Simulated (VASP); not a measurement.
PdAu3: relaxation of cell and atoms with LDA

The system is PdAu3.

```
Pd Au
1.0
     3.99001    0.00000    0.00000
     0.00000    3.99001    0.00000
     0.00000    0.00000    3.99001
Pd Au
1 3
Direct
  0.00000 0.00000 0.00000
  0.00000 0.50000 0.50000
  0.50000 0.00000 0.50000
  0.50000 0.50000 0.00000
```

```
Program                : VASP 6.6.1
Task                   : relaxation of cell and atoms
Functional             : LDA
Potentials or basis    : VASP PAW LDA potentials, release 64 (Pd, Au)
Cutoff                 : 500 eV
k mesh                 : 5 × 5 × 5
Occupations            : methfessel-paxton, width 0.1 eV
Spin                   : no spin polarisation
Dipole correction      : no
Further INCAR settings : ALGO = Normal; EDIFF = 1e-07; IBRION = 2; EDIFFG = -0.01; NSW = 80; ISIF = 3
```

The relaxed volume is 15.92 Å³/atom and the relaxed cell is a = 3.994 Å, b = 3.994 Å, c = 3.994 Å, α = 90.00°, β = 90.00°, γ = 90.00°. The space group after relaxing (to 0.1 Å) is Pm-3m (No. 221), the energy gained by relaxing is 0.1 meV/atom and the ionic steps are 3. The pressure after relaxing is 0.0 GPa. The band gap on the k mesh is zero (an odd number of electrons rules out a gap without spin polarisation).

The path:
```tsv
step	energy change (eV)	largest force (eV/Å)	pressure (GPa)	volume (Å³)
1	0.0000	0.0000	0.57	63.52
2	0.0009	0.0000	-1.08	64.04
3	-0.0003	0.0000	0.00	63.70
```

Final structure:
```yaml
crystal:
  lattice:
    - [3.99373, 0.00000, 0.00000]
    - [0.00000, 3.99373, 0.00000]
    - [0.00000, 0.00000, 3.99373]
  atoms:
    - { symbol: Pd, position: [0.00000, 0.00000, 0.00000] }
    - { symbol: Au, position: [0.00000, 0.50000, 0.50000] }
    - { symbol: Au, position: [0.50000, 0.00000, 0.50000] }
    - { symbol: Au, position: [0.50000, 0.50000, 0.00000] }
```

Levels at points of the mesh, in eV from the Fermi level:
```csv
k point,band 19,band 20,band 21,band 22,band 23,band 24
"(0.00, 0.00, 0.00)",-0.63,-0.63,-0.63,1.27,1.27,1.27
```

Wall time 24 s on 1 thread of Intel Xeon 8481C, on a shared host, peak memory 0.16 GiB.

Caveat: spin-orbit coupling is left out, which moves the levels of the heavy elements.
